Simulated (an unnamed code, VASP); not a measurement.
Two plane-wave programs on Ru

```
Ru
1.0
     2.67273    0.00000    0.00000
    -1.33636    2.31465    0.00000
     0.00000    0.00000    4.22794
Ru
2
Direct
  0.33333 0.66667 0.25000
  0.66667 0.33333 0.75000
```

Alike in both runs: task relaxation of cell and atoms; functional LDA; k mesh 15 × 15 × 8; occupations gaussian, width 0.1 eV; no spin polarisation.

|  | VASP | unnamed code |
| --- | --- | --- |
| version | VASP 6.6.1 | unnamed code |
| potentials or method | VASP PAW LDA potentials, release 64 (Ru_pv), cutoff 600 eV | scalar-relativistic, plane waves, PAW |
| valence electrons in the cell | 28 | 32 |

VASP gave:

| Quantity | Value |
| --- | --- |
| gap on the k mesh at the Fermi level, each at its own relaxed structure (eV) | none |
| relaxed volume (Å³/atom) | 13.12 |
| relaxed cell length with the largest relative difference (Å) | 4.230 |

Q: Which values does the unnamed code return?

A: gap on the k mesh at the Fermi level, each at its own relaxed structure (eV): none; relaxed volume (Å³/atom): 13.09; relaxed cell length with the largest relative difference (Å): 4.226.

LDA's correlation is that of Perdew and Zunger in VASP and of Perdew and Wang (1992) in the unnamed code. A gap of «none» marks a metal or a gap that the smearing closes. VASP's potentials hold 28 valence electrons a cell and the unnamed code's 32, so a difference there can come from the potentials and not from the codes.

Cost of the runs:

- unnamed code: 15 s of wall time on 4 threads of an Intel Xeon Platinum 8259CL (Skylake/Cascade Lake), started by `dft run input.yaml --threads 4 --pin off --max-ram 10240MiB --backend cpu --events-out ev --progress --plain --runs-dir out`.

Each run was timed once on a shared host, so it is rough. The unnamed code's time covers its whole relaxation, of 4 steps. The unnamed code was a development build.
